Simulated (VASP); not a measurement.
Input of a VASP 6.6.1 run:

The input INCAR:

```
ALGO = Normal
EDIFF = 1E-6
ENCUT = 520
GGA = PE
ISIF = 2
ISMEAR = -1
LASPH = T
LCHARG = T
LELF = T
LREAL = F
LVHAR = T
LWAVE = F
NBANDS = 43
NELM = 80
PREC = Accurate
SIGMA = 0.06122561905347299
```

The input KPOINTS:

```
k-points
0
Gamma
  11 11 11
```

The input POSCAR:

```
Cl2O3
1.0
    5.2338033171      0.0000000000      0.0000000000
    0.0000000000      5.2338033171      0.0000000000
    0.0000000000      0.0000000000      5.2338033171
Cl O
4 6
Direct
    0.2500000000      0.2500000000      0.2500000000
    0.7500000000      0.7500000000      0.2500000000
    0.7500000000      0.2500000000      0.7500000000
    0.2500000000      0.7500000000      0.7500000000
    0.5000000000      0.0000000000      0.0000000000
    0.0000000000      0.5000000000      0.0000000000
    0.0000000000      0.0000000000      0.5000000000
    0.5000000000      0.5000000000      0.0000000000
    0.5000000000      0.0000000000      0.5000000000
    0.0000000000      0.5000000000      0.5000000000
```

Potentials or basis: VASP PAW PBE potentials, release 64 (Cl, O).

Command:

```console
$ cat potpaw_PBE.64/Cl/POTCAR potpaw_PBE.64/O/POTCAR > POTCAR
$ mpirun -np 1 vasp_std > vasp.out
```

(1) What does it give for the band gap on the k mesh?

(2) What does it give for the pressure?

## Answers

(1) zero (bands 32 and 33 overlap by 0.91 eV).

(2) -4.4 GPa.

Caveat: the cell stands under tension.

Time and hardware: the PBE single point behind this (10 atoms in its input) took 6.3 min of wall time on one MPI rank of Intel Xeon 8481C. The host was shared, so the time is rough.
